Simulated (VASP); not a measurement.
Here is a VASP 6.6.1 calculation.

INCAR

```
SYSTEM = SiGe
  ALGO = Normal
  DIPOL = 0.5 0.5 0.293
  EDIFF = 1E-6
  ENCUT = 410
  GGA = PE
  GGA_COMPAT = .FALSE.
  IDIPOL = 3
  ISIF = 2
  ISMEAR = 0
  IVDW = 12
  LASPH = .TRUE.
  LCHARG = .TRUE.
  LDIPOL = .TRUE.
  LELF = .TRUE.
  LREAL = .FALSE.
  LVACPOTAV = .TRUE.
  LVHAR = .TRUE.
  LWAVE = .FALSE.
  NBANDS = 26
  NELM = 120
  NELMDL = -8
  PREC = Accurate
  SIGMA = 0.1
```

Contents of KPOINTS:

```
k-points
0
G
  12 12 1
  0 0 0
```

The input POSCAR:

```
SiGe
1.0
    3.9155890541      0.0000002691      0.0000000000
   -1.9577947600      3.3909994571      0.0000000000
    0.0000000000      0.0000000000     32.4088004400
Si Ge
2 2
Direct
    0.6666666667      0.3333333333      0.2312881180
    0.0000000000      0.0000000000      0.3328584421
    0.3333333333      0.6666666667      0.2535323863
    0.3333333333      0.6666666667      0.3548420813
```

Potentials or basis: VASP PAW PBE potentials, release 64 (Si, Ge_d).

The run is started by

```sh
$ cat potpaw_PBE.64/Si/POTCAR potpaw_PBE.64/Ge_d/POTCAR > POTCAR
$ mpirun -np 1 vasp_std > vasp.out
```

(1) Predict the dispersion energy per atom.

(2) What does it give for the largest force?

Answers

(1) -0.264 eV.

(2) 0.016 eV/Å.

Timing: the PBE+D3(BJ) single point behind this (4 atoms in its input) needed 5.6 min of wall time on one MPI rank of Intel Xeon 8481C. The host was shared with other jobs.
